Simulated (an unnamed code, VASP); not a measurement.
One calculation of K, two programs

```
K
1.0
     0.22767   -4.64716   -0.65432
     0.99585    1.00395   -6.53866
    13.97463   -0.67753    1.91201
K
6
Cartesian
  1.4698 -0.9670 -1.6382
  6.1280 -1.1928 -1.0009
  10.7862 -1.4187 -0.3635
  4.4119 -2.9021 -4.9174
  9.0701 -3.1279 -4.2801
  13.7283 -3.3538 -3.6428
```

Alike in both runs: task single point; functional PBE; k mesh 13 × 9 × 5; occupations gaussian, width 0.15 eV; no spin polarisation.

|  | VASP | unnamed code |
| --- | --- | --- |
| version | VASP 6.6.1 | unnamed code |
| potentials or method | VASP PAW PBE potentials, release 64 (K_sv) | scalar-relativistic, plane waves, PAW |
| plane-wave cutoff (eV) | 500 | 420 |
| valence electrons in the cell | 54 | 54 |

|  | VASP | unnamed code | unnamed code less VASP |
| --- | --- | --- | --- |
| gap on the k mesh at the Fermi level (eV) | none | none | - |
| pressure (GPa) | 0.0 | 0.0 | +0.01 |

A gap of «none» marks a metal or a gap that the smearing closes.

Time and hardware:

|  | VASP | unnamed code |
| --- | --- | --- |
| wall time | not given | 132 s |
| run on | 1 MPI rank | 2 threads |
| processor | Intel Xeon Platinum 8481C (Sapphire Rapids) | Arm Neoverse V1 |
| GPUs | 1 NVIDIA H100 GPU | none |
| launch command | `mpirun -np 1 vasp_std > vasp.out` | `dft run input.yaml --threads 2 --pin off --max-ram 5120MiB --backend cpu --events-out ev --progress --plain --runs-dir out` |

Each run was timed once on a host shared with other jobs, which can slow it. A run may also have computed things that aren't shown. The unnamed code was a development build. These times show the scale of the cost.
